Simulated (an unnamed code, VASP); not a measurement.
Two plane-wave programs on MnHg

The input INCAR:

```
PREC = Accurate
ENCUT = 520
EDIFF = 1E-6
ISMEAR = 0
SIGMA = 0.15
LREAL = F
LASPH = T
NELM = 150
ALGO = Normal
ISIF = 2
LWAVE = F
LCHARG = F
ISPIN = 2
MAGMOM = 4.21 0
LORBIT = 11
LMAXMIX = 4
GGA = PS
NBANDS = 24
```

Contents of KPOINTS:

```
regular mesh
0
Gamma
  14 14 14
```

The input POSCAR:

```
MnHg
1.0
    3.2880000000      0.0000000000      0.0000000000
    0.0000000000      3.2880000000      0.0000000000
    0.0000000000      0.0000000000      3.3130000000
Mn Hg
1 1
Direct
    0.5000000000      0.5000000000      0.5000000000
    0.0000000000      0.0000000000      0.0000000000
```

Input for the unnamed code:

```yaml
crystal:
  lattice:
    - [3.288, 0.0, 0.0]
    - [0.0, 3.288, 0.0]
    - [0.0, 0.0, 3.313]
  atoms:
    - { symbol: Mn, position: [0.5, 0.5, 0.5], spin: 4.21 }
    - { symbol: Hg, position: [0.0, 0.0, 0.0] }
basis:
  ecutwfc: 420
kpoints:
  mp_grid: { grid: [14, 14, 14] }
hamiltonian:
  xc: pbesol
scf:
  occupations: { method: gaussian, width: 0.15 }
output:
  forces: true
  stress: true
  eigenvalues: true
  populations: true
magnetization:
  spin_polarized: true
```

Alike in both runs: task single point; functional PBEsol; k mesh 14 × 14 × 14; occupations gaussian, width 0.15 eV; collinear spin.

|  | VASP | unnamed code |
| --- | --- | --- |
| version | VASP 6.6.1 | unnamed code |
| potentials or method | VASP PAW PBE potentials, release 64 (Mn_pv, Hg) | scalar-relativistic, plane waves, PAW |
| plane-wave cutoff (eV) | 520 | 420 |
| valence electrons in the cell | 25 | 35 |

|  | VASP | unnamed code | unnamed code less VASP |
| --- | --- | --- | --- |
| gap on the k mesh at the Fermi level (eV) | none | none | - |
| pressure (GPa) | -3.4 | -3.9 | -0.54 |
| net moment per atom (μB) | 1.93 | 1.93 | -0.002 |
| size of the moment on the site where the two differ most (μB) | 3.78 | 3.82 | +0.047 |

VASP's potentials were made for PBE, not for PBEsol. Site moments also hang on the region over which each program counts them. A gap of «none» marks a metal or a gap that the smearing closes. VASP's potentials hold 25 valence electrons a cell and the unnamed code's 35, so a difference there can come from the potentials and not from the codes.

Neither program's run includes spin-orbit coupling.
